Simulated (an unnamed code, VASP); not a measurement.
**Ag: VASP beside the unnamed code**

```
CELL_PARAMETERS angstrom
2.92230 0.00000 0.00000
-1.46115 2.53079 0.00000
0.00000 0.00000 4.70166
ATOMIC_POSITIONS crystal
Ag 0.25333 0.62667 0.19000
Ag 0.74667 0.37333 0.81000
```

Change from the starting cell: shortest bond scaled by 0.76, PAW files.

Alike in both runs: task electric field gradients; functional PBEsol; k mesh 12 × 12 × 7; occupations fermi-dirac, width 0.05 eV; no spin polarisation.

```csv
,VASP,unnamed code
version,VASP 6.6.1,unnamed code
potentials or method,"VASP PAW PBE potentials, release 64 (Ag_sv_GW)","PAW with the unnamed code's default frozen-core files, scalar-relativistic"
plane-wave cutoff (eV),470,420
valence electrons in the cell,38,38
```

The unnamed code gave:

```
rms of the force components (eV/Å)                   : 4.466
size of Vzz on the site where it differs most (V/Å²) : 19.6
```

Estimate VASP's values.

rms of the force components (eV/Å): 4.481; size of Vzz on the site where it differs most (V/Å²): 19.3.

VASP's potentials were made for PBE, not for PBEsol. Atom by atom the forces differ by 0.015 eV/Å (rms over components). With one functional, cell and mesh, what is left measures potentials, basis and numerics.

Run times:

- unnamed code: 11 s of wall time on 1 thread of an Arm Neoverse V2, started by `dft run input.yaml --threads 1 --pin off --max-ram 2048MiB --backend cpu --events-out ev --progress --plain --runs-dir out`.

Each time is that of a single run on a host shared with other jobs, which can slow it. A run may also have computed things that aren't shown. The unnamed code was a development build. These times show the scale of the cost.
